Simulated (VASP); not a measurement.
A run of VASP 6.6.1:

File INCAR:

```
SYSTEM = PrHRh3
PREC     = Accurate       ! precision mode
ENCUT    = 500            ! plane-wave cutoff, eV
EDIFF    = 1E-6           ! SCF threshold, eV
ISMEAR   = 0              ! smearing method
SIGMA    = 0.1            ! smearing width, eV
LREAL    = .FALSE.        ! projectors in reciprocal space
LASPH    = .TRUE.         ! aspherical terms in the spheres
NELM     = 200            ! most SCF steps
ALGO     = Normal         ! electronic algorithm
ISIF     = 2              ! what is computed and relaxed
LWAVE    = .FALSE.        ! write WAVECAR
LCHARG   = .FALSE.        ! write CHGCAR
GGA      = PE             ! functional
NBANDS   = 36             ! bands
GGA_COMPAT= .FALSE.      
LMAXMIX  = 6              ! l up to which the mixer works
```

The input KPOINTS:

```
Automatic mesh
0
G
  6 6 6
  0 0 0
```

File POSCAR:

```
PrHRh3
1.0
    2.9239938612      1.6881686429      2.3898556900
   -2.9239938612      1.6881686429      2.3898556900
    0.0000000000     -3.3763372857      2.3898556900
Pr H Rh
1 1 3
Direct
    1.0007504772      1.0007504772      1.0007504772
    0.5487167263      0.5487167263      0.5487167263
    0.4996593545      0.0048799074      0.4996593545
    0.4996593545      0.4996593545      0.0048799074
    0.0048799074      0.4996593545      0.4996593545
```

Potentials or basis: VASP PAW PBE potentials, release 64 (Pr_3, H, Rh_pv), 4f in core.

Launch:

```bash
$ cat potpaw_PBE.64/Pr_3/POTCAR potpaw_PBE.64/H/POTCAR potpaw_PBE.64/Rh_pv/POTCAR > POTCAR
$ mpirun -np 1 vasp_std > vasp.out
```

Hardware: 1 thread of Intel(R) Xeon(R) Platinum 8488C (Sapphire Rapids), with other jobs on the host.

Problem. Estimate the wall time of this run.

Solution. Wall time 53 s on 1 thread of Intel(R) Xeon(R) Platinum 8488C (Sapphire Rapids), on a shared host, peak memory 0.21 GiB. Counts: scf iterations 14, k points 32.
